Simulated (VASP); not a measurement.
# ScNb2O3 (Cc) in VASP: single point with PBE

Aim: the single point of ScNb2O3 with PBE.

All numbers are computed with VASP 6.6.1; they aren't measurements. Logs are shortened: lines on timing, memory, paths and dates and some standing lists are left out, and cuts for length are marked.

### 1 The cell of the first run

It takes space group Cc (No. 9, monoclinic). Conventional cell: a = 8.793 Å, b = 4.873 Å, c = 6.631 Å, α = 90.00°, β = 90.71°, γ = 90.00°. Sc (site symmetry 1) has 3 O at 1.93 to 2.06 Å within 2.6 Å. Within 2.9 Å of Nb (site symmetry 1) lie 6 O at 2.19 to 2.32 Å and 2 Nb at 2.79 to 2.80 Å. Nb (site symmetry 1) has 6 O at 2.18 to 2.42 Å and 2 Nb at 2.79 to 2.80 Å within 2.9 Å. O (site symmetry 1) has 1 Sc at 1.93 Å and 4 Nb at 2.22 to 2.42 Å and 4 O at 2.60 to 2.70 Å within 2.8 Å. O (site symmetry 1) has 1 Sc at 2.06 Å and 4 Nb at 2.18 to 2.32 Å and 4 O at 2.55 to 2.67 Å within 2.7 Å. Within 2.8 Å of O (site symmetry 1) lie 1 Sc at 2.04 Å and 4 Nb at 2.19 to 2.28 Å and 4 O at 2.55 to 2.70 Å.

### 2 Single point, PBE

INCAR reads:

```
SYSTEM = ScNb2O3
PREC = Accurate
ENCUT = 520
EDIFF = 1E-6
ISMEAR = 0
SIGMA = 0.1
LREAL = .False.
LASPH = .True.
NELM = 80
ALGO = Normal
ISIF = 2
LWAVE = .False.
LCHARG = .True.
GGA = PE
LELF = .True.
LVHAR = .True.
NBANDS = 67
```

KPOINTS reads:

```
Automatic mesh
0
Gamma
  4 4 4
  0 0 0
```

POSCAR reads:

```
ScNb2O3
1.0
    4.3964883800     -2.4364209088      0.0000000000
    4.3964883800      2.4364209088      0.0000000000
   -0.0818137429      0.0000000000      6.6309853262
Sc Nb O
2 4 6
Direct
    0.4940163557      0.5035000128      0.1578410584
    0.5035000128      0.4940163557      0.6578410584
    0.1598784622      0.1798317964      0.4162650374
    0.1798317964      0.1598784622      0.9162650374
    0.8364391729      0.8151143105      0.9202831483
    0.8151143105      0.8364391729      0.4202831483
    0.1032547074      0.9032798821      0.1570710392
    0.9032798821      0.1032547074      0.6570710392
    0.8977961776      0.5132126463      0.1724937817
    0.1014058628      0.4881586825      0.6693947008
    0.4881586825      0.1014058628      0.1693947008
    0.5132126463      0.8977961776      0.6724937817
```

Potentials or basis: VASP PAW PBE potentials, release 64 (Sc_sv, Nb_sv, O).

Launch:

```sh
cat potpaw_PBE.64/Sc_sv/POTCAR potpaw_PBE.64/Nb_sv/POTCAR potpaw_PBE.64/O/POTCAR > POTCAR
mpirun -np 1 vasp_std > vasp.out
```

OUTCAR:

```text
SYSTEM = ScNb2O3
   PREC = Accurate
   ENCUT = 520
   EDIFF = 1E-6
   ISMEAR = 0
   LREAL = .False.
   LASPH = .True.
   NELM = 80
   ISIF = 2
   GGA = PE

 ion  position               nearest neighbor table
   1  0.494  0.504  0.158-   7 1.93  11 2.04   9 2.06   5 3.21   4 3.24   2 3.32   2 3.32
   2  0.504  0.494  0.658-   8 1.93  10 2.04  12 2.06   6 3.21   3 3.24   1 3.32   1 3.32
   3  0.160  0.180  0.416-  10 2.19   9 2.20  11 2.22   8 2.22   7 2.31  12 2.32   6 2.79   6 2.80
                             6 3.03   2 3.24
   4  0.180  0.160  0.916-  11 2.19  12 2.20  10 2.22   7 2.22   8 2.31   9 2.32   5 2.79   5 2.80
                             5 3.03   1 3.24
   5  0.836  0.815  0.920-   9 2.18  12 2.18  10 2.22   7 2.24  11 2.28   8 2.42   4 2.79   4 2.80
                             4 3.03   1 3.21
   6  0.815  0.836  0.420-  12 2.18   9 2.18  11 2.22   8 2.24  10 2.28   7 2.42   3 2.79   3 2.80
                             3 3.03   2 3.21
   7  0.103  0.903  0.157-   1 1.93   4 2.22   5 2.24   3 2.31   6 2.42
   8  0.903  0.103  0.657-   2 1.93   3 2.22   6 2.24   4 2.31   5 2.42
   9  0.898  0.513  0.172-   1 2.06   5 2.18   6 2.18   3 2.20   4 2.32
  10  0.101  0.488  0.669-   2 2.04   3 2.19   5 2.22   4 2.22   6 2.28
  11  0.488  0.101  0.169-   1 2.04   4 2.19   6 2.22   3 2.22   5 2.28
  12  0.513  0.898  0.672-   2 2.06   6 2.18   5 2.18   4 2.20   3 2.32

  LATTYP: Found a base centered monoclinic cell.
 ALAT       =     8.7929767600
 B/A-ratio  =     0.5541743087
 C/A-ratio  =     0.7541803192
 COS(beta)  =    -0.0123371584

  Lattice vectors:

 A1 = (   4.3964883800,  -2.4364209088,   0.0000000000)
 A2 = (   4.3964883800,   2.4364209088,   0.0000000000)
 A3 = (  -0.0818137429,   0.0000000000,   6.6309853262)

Analysis of symmetry for initial positions (statically):
=====================================================================
 Subroutine PRICEL returns:
 Original cell was already a primitive cell.

 Routine SETGRP: Setting up the symmetry group for a
 base centered monoclinic supercell.

 Subroutine GETGRP returns: Found  2 space group operations
 (whereof  1 operations were pure point group operations)
 out of a pool of  4 trial point group operations.

The static configuration has the point symmetry C_1 .
 The point group associated with its full space group is C_1h.

Analysis of symmetry for dynamics (positions and initial velocities):
=====================================================================
 Subroutine PRICEL returns:
 Original cell was already a primitive cell.

 Routine SETGRP: Setting up the symmetry group for a
 base centered monoclinic supercell.

[... 140 lines left out ...]
   EFERMI_NEDOS =   21; number of points for ismear=-14 and -15
   IALGO  =     38    algorithm
   IMIX   =      4    mixing-type and parameters
     AMIX     =   0.40;   BMIX     =  1.00
     AMIX_MAG =   1.60;   BMIX_MAG =  1.00
  volume/ion in A,a.u.               =      11.84        79.89
  Fermi-wavevector in a.u.,A,eV,Ry     =   1.503316  2.840855 30.748610  2.259959
  Thomas-Fermi vector in A             =   2.614442
   LORBIT       =      0    0 simple, 1 ext, 2 COOP (PROOUT), +10 PAW based schemes
   GGA     = PE    functional components
   LHFCALC =     F    Hartree Fock is set to
   AEXX    =    0.0000 exact exchange contribution
   IVDW    =     0    specifies the selected vdW correction
   LEPSILON=     F    determine dielectric tensor
   LRPA    =     F    only Hartree local field effects (RPA)
 non-spin polarized calculation
 Gauss-broadening in eV      SIGMA  =   0.10
  energy-cutoff  :      520.00
  volume of cell :      142.06
 maximum number of plane-waves:      3855
 NGX is ok and might be reduce to    40
   NGX = 19   NGY = 19   NGZ = 25

 number of electron     109.9999998 magnetization

 Free energy of the ion-electron system (eV)
  ---------------------------------------------------
  ext. energy  EPLUGINS =         0.00000000
  ---------------------------------------------------
  free energy    TOTEN  =      -107.78222844 eV

  energy without entropy =     -107.74776621  energy(sigma->0) =     -107.76499733

 E-fermi :  10.2383     XC(G=0): -12.2978

 val. band max:       10.2298836255   @ k =  -0.2500   0.5000   0.2500
 cond. band min:      10.2419133395   @ k =   0.5000   0.2500   0.5000
 fundamental gap:      0.0120297140
 Fermi energy:        10.2382504857

 k-point     1 :       0.0000    0.0000    0.0000
  band No.  band energies     occupation
      1     -46.0149      2.00000
      2     -45.9909      2.00000
      3     -45.8478      2.00000
      4     -45.8278      2.00000
      5     -39.2922      2.00000
      6     -39.2758      2.00000
[... 1669 lines left out ...]
     66      12.5085      0.00000
     67      13.0784      0.00000

------------------------ aborting loop because EDIFF is reached ----------------------------------------

  FORCE on cell =-STRESS in cart. coord.  units (eV):
  Direction    XX          YY          ZZ          XY          YZ          ZX
  --------------------------------------------------------------------------------------
  -------------------------------------------------------------------------------------
  Total       -0.1562172      8.7671504     -0.6746912      0.0000000      0.0000000      0.5195198
  in kB       -1.7618672     98.8786953     -7.6093813      0.0000000      0.0000000      5.8593083
  external PRESSURE =      29.8358156 kB  Pullay stress =       0.0000000 kB

 VOLUME and BASIS-vectors are now :
 -----------------------------------------------------------------------------
  energy-cutoff  :      520.00
  volume of cell :      142.06
      direct lattice vectors                 reciprocal lattice vectors
     4.396488380 -2.436420909  0.000000000     0.113727129 -0.205219056  0.001403176
     4.396488380  2.436420909  0.000000000     0.113727129  0.205219056  0.001403176
    -0.081813743  0.000000000  6.630985326     0.000000000  0.000000000  0.150807150

 POSITION                                       TOTAL-FORCE (eV/Angst)
 -----------------------------------------------------------------------------------
      4.37266      0.02311      1.04664         0.103837     -1.375469      0.244634
      4.33175     -0.02311      4.36213         0.103837      1.375469      0.244634
      1.45948      0.04861      2.76025         0.156154     -0.325155     -0.087422
      1.41857     -0.04861      6.07574         0.156154      0.325155     -0.087422
      7.18574     -0.05196      6.10238         0.076160      0.222827     -0.102823
      7.22665      0.05196      2.78689         0.076160     -0.222827     -0.102823
      4.41237      1.94920      1.04154        -0.229332      1.564498      0.262555
      4.37146     -1.94920      4.35703        -0.229332     -1.564498      0.262555
      6.18937     -0.93701      1.14380        -0.185883     -0.237233     -0.247060
      2.53725      0.94229      4.43875         0.079065      0.327344     -0.069884
      2.57815     -0.94229      1.12325         0.079065     -0.327344     -0.069884
      6.14846      0.93701      4.45930        -0.185883      0.237233     -0.247060
 -----------------------------------------------------------------------------------
    total drift:                               -0.000537     -0.000000     -0.000164

  FREE ENERGIE OF THE ION-ELECTRON SYSTEM (eV)
  ---------------------------------------------------
  free  energy   TOTEN  =      -107.7822284449 eV

  energy  without entropy=     -107.7477662096  energy(sigma->0) =     -107.76499733
```

OSZICAR:

```text
N       E                     dE             d eps       ncg     rms          rms(c)
DAV:   1     0.197462865731E+04    0.19746E+04   -0.54316E+04  3216   0.182E+03
DAV:   2     0.199402930016E+03   -0.17752E+04   -0.17230E+04  3257   0.699E+02
DAV:   3    -0.873118285949E+02   -0.28671E+03   -0.27484E+03  4739   0.257E+02
DAV:   4    -0.120171126066E+03   -0.32859E+02   -0.31504E+02  5480   0.928E+01
DAV:   5    -0.123690420510E+03   -0.35193E+01   -0.34263E+01  6296   0.245E+01    0.309E+01
DAV:   6    -0.107587749562E+03    0.16103E+02   -0.10565E+02  5024   0.492E+01    0.136E+01
DAV:   7    -0.107783190537E+03   -0.19544E+00   -0.11284E+01  5568   0.178E+01    0.643E+00
DAV:   8    -0.107785232501E+03   -0.20420E-02   -0.11660E+00  5429   0.550E+00    0.259E+00
DAV:   9    -0.107821806458E+03   -0.36574E-01   -0.48294E-01  5112   0.406E+00    0.167E+00
DAV:  10    -0.107780819893E+03    0.40987E-01   -0.22315E-01  4959   0.260E+00    0.519E-01
DAV:  11    -0.107781917952E+03   -0.10981E-02   -0.28089E-02  5568   0.971E-01    0.199E-01
DAV:  12    -0.107782211425E+03   -0.29347E-03   -0.29810E-03  5964   0.320E-01    0.674E-02
DAV:  13    -0.107782230820E+03   -0.19395E-04   -0.39797E-04  5720   0.123E-01    0.352E-02
DAV:  14    -0.107782228091E+03    0.27289E-05   -0.51106E-05  5287   0.427E-02    0.178E-02
DAV:  15    -0.107782229178E+03   -0.10865E-05   -0.30788E-05  4312   0.256E-02    0.832E-03
DAV:  16    -0.107782228445E+03    0.73286E-06   -0.37541E-06  3434   0.150E-02
   1 F= -.10778223E+03 E0= -.10776500E+03  d E =-.344622E-01
```

Wall time 20 min (1 thread of Intel Xeon 8259CL, shared host); peak memory 0.38 GiB.

What came out:

| Quantity | Value |
| --- | --- |
| Free energy | -107.7822 eV |
| Pressure | 3.0 GPa |
| Largest force | 1.603 eV/Å |
| Band gap on the k mesh | zero (bands 55 and 56 overlap by 1.09 eV) |

Forces in eV/Å, atoms in the order of the input:
```
Sc   0.104 -1.375  0.245
Sc   0.104  1.375  0.245
Nb   0.156 -0.325 -0.087
Nb   0.156  0.325 -0.087
Nb   0.076  0.223 -0.103
Nb   0.076 -0.223 -0.103
O   -0.229  1.564  0.263
O   -0.229 -1.564  0.263
O   -0.186 -0.237 -0.247
O    0.079  0.327 -0.070
O    0.079 -0.327 -0.070
O   -0.186  0.237 -0.247
```

Stress tensor (GPa, compression positive):
```
-0.18  0.00  0.59
 0.00  9.89  0.00
 0.59  0.00 -0.76
```

Levels at points of the mesh, in eV from the Fermi level:
```tsv
k point	band 52	band 53	band 54	band 55	band 56	band 57	band 58	band 59
(0.00, 0.00, 0.00)	-1.35	-0.64	-0.62	-0.34	-0.02	0.02	0.06	0.58
(0.50, 0.00, 0.00)	-2.10	-1.63	-0.84	-0.51	0.50	1.11	1.19	1.24
(0.50, 0.50, 0.00)	-1.98	-1.25	-0.96	-0.80	0.80	0.83	1.02	1.04
(0.00, 0.00, 0.50)	-1.75	-1.50	-1.50	0.33	0.33	0.47	0.47	1.36
(0.50, 0.00, 0.50)	-1.55	-1.16	-1.11	-0.80	-0.77	1.16	1.23	1.63
(0.50, 0.50, 0.50)	-1.69	-1.30	-1.30	-0.53	-0.53	0.79	0.79	1.49
```

Caveat: the k points lie up to 0.37 Å⁻¹ apart, too coarse for converged energies and pressures of a metal; forces of over 1 eV/Å act on the atoms, so gaps and moduli don't describe the material at rest.
